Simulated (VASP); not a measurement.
A run of VASP 6.6.1 is set up as follows.

INCAR

```
SYSTEM = CrTeS
  PREC = Accurate
  ENCUT = 520
  EDIFF = 1E-6
  ISMEAR = 0
  SIGMA = 0.01
  LREAL = .False.
  LASPH = .True.
  NELM = 60
  ALGO = Normal
  ISIF = 2
  LWAVE = .False.
  LCHARG = .False.
  LDIPOL = .True.
  IDIPOL = 3
  DIPOL = 0.5 0.5 0.295
  NBANDS = 19
```

KPOINTS

```
regular mesh
0
Gamma
  12 12 1
  0 0 0
```

POSCAR

```
CrTeS
1.0
    3.2723003767      0.0000000000      0.0000000000
   -1.6361501883      2.8338952550      0.0000000000
    0.0000000000      0.0000000000     30.5502276784
Cr S Te
1 1 1
Direct
    0.3333333333      0.6666666667      0.2994642377
    0.6666666667      0.3333333333      0.3435830407
    0.6666666667      0.3333333333      0.2407431891
```

Potentials or basis: VASP PAW LDA potentials, release 64 (Cr_pv, S, Te).

Command:

```console
$ cat potpaw_LDA.64/Cr_pv/POTCAR potpaw_LDA.64/S/POTCAR potpaw_LDA.64/Te/POTCAR > POTCAR
$ mpirun -np 1 vasp_std > vasp.out
```

**Question.** What does it give for the band gap on the k mesh?

**Answer.** 0.20 eV (least direct gap 0.73 eV).

**Question.** What does it give for the largest force?

**Answer.** 0.431 eV/Å.

Forces in eV/Å, atoms in the order of the input:
```
Cr   0.000  0.000  0.061
S    0.000  0.000 -0.431
Te   0.000  0.000  0.370
```

Caveat: spin-orbit coupling is left out, which moves the levels of the heavy elements. Spin polarisation is off, so any magnetic state and its effect on volume and gap are missing.

The LDA single point behind this (3 atoms in its input) took 71 s of wall time on one MPI rank of Intel Xeon 6975P-C (Granite Rapids). The host was shared with other jobs, which can slow a run.
